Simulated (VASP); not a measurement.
Here is a VASP 6.6.1 calculation.

INCAR

```
PREC = Accurate
ENCUT = 500
EDIFF = 1E-6
ISMEAR = -1
SIGMA = 0.1
LREAL = F
LASPH = T
NELM = 200
ALGO = Normal
ISIF = 2
LWAVE = F
LCHARG = T
ISPIN = 2
MAGMOM = 0.5
LORBIT = 11
LMAXMIX = 4
LELF = T
LVHAR = T
NBANDS = 16
GGA_COMPAT = F
```

File KPOINTS:

```
regular mesh
0
Gamma
  9 9 9
```

File POSCAR:

```
Y
1.0
    0.0000000000      2.5519910612      2.5519910612
    2.5519910612      0.0000000000      2.5519910612
    2.5519910612      2.5519910612      0.0000000000
Y
1
Direct
    0.0000000000      0.0000000000      0.0000000000
```

Potentials or basis: VASP PAW LDA potentials, release 64 (Y_sv).

The run is started by

```sh
$ cat potpaw_LDA.64/Y_sv/POTCAR > POTCAR
$ mpirun -np 1 vasp_std > vasp.out
```

**Question.** Predict the net moment.

**Answer.** 0.00 μB per cell.

**Question.** Predict the pressure.

**Answer.** -4.4 GPa.

Caveat: the cell stands under tension.

Cost: the LDA single point behind this needed 36 s of wall time on one MPI rank of Intel Xeon Platinum 8259CL (Skylake/Cascade Lake). The host was shared, so the time is rough.
